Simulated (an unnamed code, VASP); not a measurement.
**NiO in VASP and in the unnamed code**

```
CELL_PARAMETERS angstrom
0.00000 1.73566 4.90253
-1.50313 -0.86783 4.90253
1.50313 -0.86783 4.90253
ATOMIC_POSITIONS crystal
Ni 0.50000 0.50000 0.50000
Ni 0.00000 0.00000 0.00000
O 0.25000 0.25000 0.25000
O 0.75000 0.75000 0.75000
```

Alike in both runs: functional PBE; k mesh 9 × 9 × 9; occupations gaussian, width 0.1 eV; collinear spin; Hubbard terms Ni d U = 6.2 eV.

The unnamed code relaxed the structure, and its values are those at the end. VASP's run is a single point on that final structure, the one shown.

|  | VASP | unnamed code |
| --- | --- | --- |
| version | VASP 6.6.1 | unnamed code |
| potentials or method | VASP PAW PBE potentials, release 64 (Ni, O) | scalar-relativistic, plane waves, PAW |
| plane-wave cutoff (eV) | 600 | 420 |
| valence electrons in the cell | 32 | 48 |

```tsv
	VASP	unnamed code	unnamed code less VASP
gap on the k mesh at the Fermi level (eV)	3.06	2.79	-0.269
least direct gap on the mesh (eV)	3.71	3.54	-0.170
pressure (GPa)	-8.1	0.2	+8.25
net moment per atom (μB)	0.00	0.00	0.000
size of the moment on the site where the two differ most (μB)	1.76	1.68	-0.074
```

Site moments also hang on the region over which each program counts them. The programs project onto different local orbitals, so the same U acts differently, and such runs can settle in different states. VASP's potentials hold 32 valence electrons a cell and the unnamed code's 48, so a difference there can come from the potentials and not from the codes.

How long it took:

- unnamed code: 61 s of wall time on 1 thread of an Arm Neoverse V2, started by `dft run input.yaml --threads 1 --pin off --max-ram 3072MiB --backend cpu --events-out ev --progress --plain --runs-dir out`.

Each run was timed once on a shared host, so it is rough. The unnamed code's time covers its whole relaxation, of 7 steps. The unnamed code was a development build. These times show the scale of the cost.
